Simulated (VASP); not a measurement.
# SnTe (Fm-3m) in VASP: single point with PBE

Aim: the single point of SnTe with PBE.

All numbers are computed with VASP 6.6.1; they aren't measurements. Logs are shortened: lines on timing, memory, paths and dates and some standing lists are left out, and cuts for length are marked.

### Step 1. The cell of the first run

Symmetry: Fm-3m, No. 225, cubic system. Conventional cell: a = 6.413 Å, b = 6.413 Å, c = 6.413 Å, α = 90.00°, β = 90.00°, γ = 90.00°. Within 4.2 Å of Sn (site symmetry m-3m) lie 6 Te at 3.21 Å. Te (site symmetry m-3m) has 6 Sn at 3.21 Å within 4.2 Å.

### Step 2. Single point, PBE (32.96 Å³/atom)

INCAR reads:

```
SYSTEM = SnTe
PREC = Accurate
ENCUT = 500
EDIFF = 1E-6
ISMEAR = 0
SIGMA = 0.05
LREAL = .FALSE.
LASPH = .TRUE.
NELM = 120
ALGO = Normal
ISIF = 2
LWAVE = .FALSE.
LCHARG = .FALSE.
GGA = PE
NBANDS = 17
GGA_COMPAT = .FALSE.
```

KPOINTS reads:

```
Automatic mesh
0
G
  6 6 6
  0 0 0
```

POSCAR reads:

```
SnTe
1.0
    0.0000000000      3.2063947866      3.2063947866
    3.2063947866      0.0000000000      3.2063947866
    3.2063947866      3.2063947866      0.0000000000
Sn Te
1 1
Direct
    0.5000000000      0.5000000000      0.5000000000
    0.0000000000      0.0000000000      0.0000000000
```

Potentials or basis: VASP PAW PBE potentials, release 64 (Sn_d, Te).

The run is started by

```bash
$ cat potpaw_PBE.64/Sn_d/POTCAR potpaw_PBE.64/Te/POTCAR > POTCAR
$ mpirun -np 1 vasp_std > vasp.out
```

OUTCAR:

```text
SYSTEM = SnTe
   PREC = Accurate
   ENCUT = 500
   EDIFF = 1E-6
   ISMEAR = 0
   LREAL = .FALSE.
   LASPH = .TRUE.
   NELM = 120
   ISIF = 2
   GGA = PE

 ion  position               nearest neighbor table
   1  0.500  0.500  0.500-   2 3.21   2 3.21   2 3.21   2 3.21   2 3.21   2 3.21
   2  0.000  0.000  0.000-   1 3.21   1 3.21   1 3.21   1 3.21   1 3.21   1 3.21

  LATTYP: Found a face centered cubic cell.
 ALAT       =     6.4127895732

  Lattice vectors:

 A1 = (   0.0000000000,   3.2063947866,   3.2063947866)
 A2 = (   3.2063947866,   0.0000000000,   3.2063947866)
 A3 = (   3.2063947866,   3.2063947866,   0.0000000000)

Analysis of symmetry for initial positions (statically):
=====================================================================
 Subroutine PRICEL returns:
 Original cell was already a primitive cell.

 Routine SETGRP: Setting up the symmetry group for a
 face centered cubic supercell.

 Subroutine GETGRP returns: Found 48 space group operations
 (whereof 48 operations were pure point group operations)
 out of a pool of 48 trial point group operations.

The static configuration has the point symmetry O_h .

Analysis of symmetry for dynamics (positions and initial velocities):
=====================================================================
 Subroutine PRICEL returns:
 Original cell was already a primitive cell.

 Routine SETGRP: Setting up the symmetry group for a
 face centered cubic supercell.

 Subroutine GETGRP returns: Found 48 space group operations
 (whereof 48 operations were pure point group operations)
 out of a pool of 48 trial point group operations.

The dynamic configuration has the point symmetry O_h .

 Subroutine INISYM returns: Found 48 space group operations
 (whereof 48 operations are pure point group operations),
 and found     1 'primitive' translations

----------------------------------------------------------------------------------------

                                     Primitive cell

  volume of cell :      65.9297

  direct lattice vectors                    reciprocal lattice vectors
     0.000000000  3.206394787  3.206394787    -0.155938377  0.155938377  0.155938377
     3.206394787  0.000000000  3.206394787     0.155938377 -0.155938377  0.155938377
     3.206394787  3.206394787  0.000000000     0.155938377  0.155938377 -0.155938377

  length of vectors
     4.534526994  4.534526994  4.534526994     0.270093192  0.270093192  0.270093192

  position of ions in fractional coordinates (direct lattice)
     0.500000000  0.500000000  0.500000000
     0.000000000  0.000000000  0.000000000

  ion indices of the primitive-cell ions
   primitive index   ion index
                 1           1
                 2           2

----------------------------------------------------------------------------------------

 KPOINTS: Automatic mesh

Automatic generation of k-mesh.
 Grid dimensions read from file:
 generate k-points for:    6    6    6

 Generating k-lattice:

  Cartesian coordinates                     Fractional coordinates (reciprocal lattice)
    -0.025989730  0.025989730  0.025989730     0.166666667  0.000000000  0.000000000
     0.025989730 -0.025989730  0.025989730     0.000000000  0.166666667  0.000000000
     0.025989730  0.025989730 -0.025989730     0.000000000  0.000000000  0.166666667

  Length of vectors
     0.045015532  0.045015532  0.045015532

  Shift w.r.t. Gamma in fractional coordinates (k-lattice)
     0.000000000  0.000000000  0.000000000

 Subroutine IBZKPT returns following result:
 ===========================================

 Found     16 irreducible k-points:

 Following reciprocal coordinates:
            Coordinates               Weight
  0.000000  0.000000  0.000000      1.000000
  0.166667  0.000000  0.000000      8.000000
  0.333333  0.000000  0.000000      8.000000
  0.500000  0.000000  0.000000      4.000000
  0.166667  0.166667  0.000000      6.000000
  0.333333  0.166667  0.000000     24.000000
[... 8 lines left out ...]
 -0.333333  0.333333  0.166667     24.000000
 -0.333333  0.500000  0.166667     12.000000
   k-points           NKPTS =     16   k-points in BZ     NKDIM =     16   number of bands    NBANDS=     17
   number of dos      NEDOS =    301   number of ions     NIONS =      2
   total plane-waves  NPLWV =  46656
   dimension x,y,z NGX =    36 NGY =   36 NGZ =   36
   dimension x,y,z NGXF=    72 NGYF=   72 NGZF=   72
   ions per type =               1   1
   NGX,Y,Z   is equivalent  to a cutoff of  13.20, 13.20, 13.20 a.u.
   NGXF,Y,Z  is equivalent  to a cutoff of  26.40, 26.40, 26.40 a.u.
 SYSTEM =  SnTe
   PREC   = accura    normal or accurate (medium, high low for compatibility)
   ISTART =      0    job   : 0-new  1-cont  2-samecut
   ICHARG =      2    charge: 1-file 2-atom 10-const
   ISPIN  =      1    spin polarized calculation?
   LNONCOLLINEAR =      F non collinear calculations
   LSORBIT =      F    spin-orbit coupling
   LASPH  =      T    aspherical Exc in radial PAW
   ENCUT  =  500.0 eV  36.75 Ry    6.06 a.u.   8.27  8.27  8.27*2*pi/ulx,y,z
   NELM   =    120;   NELMIN=  2; NELMDL= -5     # of ELM steps
   EDIFF  = 0.1E-05   stopping-criterion for ELM
   LREAL  =      F    real-space projection
   EDIFFG = 0.1E-04   stopping-criterion for IOM
   NSW    =      0    number of steps for IOM
   IBRION =     -1    ionic relax: 0-MD 1-quasi-New 2-CG
   NFREE  =      0    steps in history (QN), initial steepest desc. (CG)
   ISIF   =      2    stress and relaxation
   ISYM   =      2    0-nonsym 1-usesym 2-fastsym
   POTIM  = 0.5000    time-step for ionic-motion
   TEBEG  =    0.0;   TEEND  =   0.0 temperature during run
   PSTRESS=    0.0 pullay stress
   NELECT =      20.0000    total number of electrons
   NUPDOWN=      -1.0000    fix difference up-down
   EMIN   =  10.00;   EMAX   =-10.00  energy-range for DOS
   EFERMI =   0.00;   METHOD = LEGACY
   ISMEAR =     0;   SIGMA  =   0.05  broadening in eV -4-tet -1-fermi 0-gaus
   EFERMI_NEDOS =   21; number of points for ismear=-14 and -15
   IALGO  =     38    algorithm
   IMIX   =      4    mixing-type and parameters
     AMIX     =   0.40;   BMIX     =  1.00
     AMIX_MAG =   1.60;   BMIX_MAG =  1.00
  volume/ion in A,a.u.               =      32.96       222.46
  Fermi-wavevector in a.u.,A,eV,Ry     =   1.099996  2.078691 16.462935  1.209992
  Thomas-Fermi vector in A             =   2.236400
   LORBIT       =      0    0 simple, 1 ext, 2 COOP (PROOUT), +10 PAW based schemes
   GGA     = PE    functional components
   LHFCALC =     F    Hartree Fock is set to
   AEXX    =    0.0000 exact exchange contribution
   IVDW    =     0    specifies the selected vdW correction
   LEPSILON=     F    determine dielectric tensor
   LRPA    =     F    only Hartree local field effects (RPA)
 non-spin polarized calculation
 Gauss-broadening in eV      SIGMA  =   0.05
  energy-cutoff  :      500.00
  volume of cell :       65.93
 maximum number of plane-waves:      1687
 NGX is ok and might be reduce to    36

 number of electron      20.0000005 magnetization

 Free energy of the ion-electron system (eV)
  ---------------------------------------------------
  ext. energy  EPLUGINS =         0.00000000
  ---------------------------------------------------
  free energy    TOTEN  =        -7.56477166 eV

  energy without entropy =       -7.56399359  energy(sigma->0) =       -7.56438262

 E-fermi :   6.3321     XC(G=0):  -9.2624

 val. band max:        6.3050029762   @ k =   0.5000   0.0000   0.0000
 cond. band min:       6.3592946272   @ k =   0.5000   0.0000   0.0000
 fundamental gap:      0.0542916510
 Fermi energy:         6.3321488016

 k-point     1 :       0.0000    0.0000    0.0000
  band No.  band energies     occupation
      1     -15.5769      2.00000
      2     -15.5769      2.00000
      3     -15.5737      2.00000
      4     -15.5737      2.00000
      5     -15.5737      2.00000
      6      -6.1102      2.00000
[... 9 lines left out ...]
     16      11.1600      0.00000
     17      13.1372      0.00000

 k-point     2 :       0.1667    0.0000    0.0000
  band No.  band energies     occupation
      1     -15.5778      2.00000
      2     -15.5778      2.00000
      3     -15.5734      2.00000
      4     -15.5725      2.00000
      5     -15.5725      2.00000
      6      -5.8974      2.00000
[... 9 lines left out ...]
     16      11.6937      0.00000
     17      14.6037      0.00000

 k-point     3 :       0.3333    0.0000    0.0000
  band No.  band energies     occupation
      1     -15.5798      2.00000
      2     -15.5798      2.00000
      3     -15.5727      2.00000
      4     -15.5695      2.00000
      5     -15.5695      2.00000
      6      -5.3512      2.00000
[... 9 lines left out ...]
     16      13.1577      0.00000
     17      16.6882      0.00000

 k-point     4 :       0.5000    0.0000    0.0000
  band No.  band energies     occupation
      1     -15.5809      2.00000
      2     -15.5809      2.00000
      3     -15.5724      2.00000
      4     -15.5681      2.00000
      5     -15.5681      2.00000
      6      -4.9579      2.00000
[... 9 lines left out ...]
     16      15.1062      0.00000
     17      15.1062      0.00000
[... 183 lines left out ...]
      1     -15.5841      2.00000
      2     -15.5770      2.00000
      3     -15.5734      2.00000
      4     -15.5685      2.00000
      5     -15.5675      2.00000
      6      -4.9774      2.00000
[... 9 lines left out ...]
     16      14.6444      0.00000
     17      15.2070      0.00000

 k-point    15 :      -0.3333    0.3333    0.1667
  band No.  band energies     occupation
      1     -15.5844      2.00000
      2     -15.5777      2.00000
      3     -15.5711      2.00000
      4     -15.5704      2.00000
      5     -15.5663      2.00000
      6      -4.7147      2.00000
[... 9 lines left out ...]
     16      16.0901      0.00000
     17      16.1850      0.00000

 k-point    16 :      -0.3333    0.5000    0.1667
  band No.  band energies     occupation
      1     -15.5869      2.00000
      2     -15.5756      2.00000
      3     -15.5739      2.00000
      4     -15.5681      2.00000
      5     -15.5652      2.00000
      6      -4.6445      2.00000
[... 9 lines left out ...]
     16      16.1691      0.00000
     17      17.3700      0.00000

------------------------ aborting loop because EDIFF is reached ----------------------------------------

  FORCE on cell =-STRESS in cart. coord.  units (eV):
  Direction    XX          YY          ZZ          XY          YZ          ZX
  --------------------------------------------------------------------------------------
  -------------------------------------------------------------------------------------
  Total       -0.0329044     -0.0329044     -0.0329044      0.0000000     -0.0000000      0.0000000
  in kB       -0.7996202     -0.7996202     -0.7996202      0.0000000     -0.0000000      0.0000000
  external PRESSURE =      -0.7996202 kB  Pullay stress =       0.0000000 kB

 VOLUME and BASIS-vectors are now :
 -----------------------------------------------------------------------------
  energy-cutoff  :      500.00
  volume of cell :       65.93
      direct lattice vectors                 reciprocal lattice vectors
     0.000000000  3.206394787  3.206394787    -0.155938377  0.155938377  0.155938377
     3.206394787  0.000000000  3.206394787     0.155938377 -0.155938377  0.155938377
     3.206394787  3.206394787  0.000000000     0.155938377  0.155938377 -0.155938377

 POSITION                                       TOTAL-FORCE (eV/Angst)
 -----------------------------------------------------------------------------------
      3.20639      3.20639      3.20639         0.000000      0.000000     -0.000000
      0.00000      0.00000      0.00000        -0.000000     -0.000000      0.000000
 -----------------------------------------------------------------------------------
    total drift:                                0.000000      0.000000      0.000000

  FREE ENERGIE OF THE ION-ELECTRON SYSTEM (eV)
  ---------------------------------------------------
  free  energy   TOTEN  =        -7.5647716583 eV

  energy  without entropy=       -7.5639935870  energy(sigma->0) =       -7.56438262
```

It took 12 s on 1 thread of AMD EPYC 9R45 (Zen 5), shared host; peak memory 0.17 GiB.

What came out:

```yaml
Free_energy: -7.5648 eV
Pressure: -0.1 GPa
Band_gap_on_the_k_mesh: 0.05 eV
```

Caveat: semilocal functionals underestimate gaps, and a narrow one can read as zero; spin-orbit coupling is left out, which moves the levels of the heavy elements.
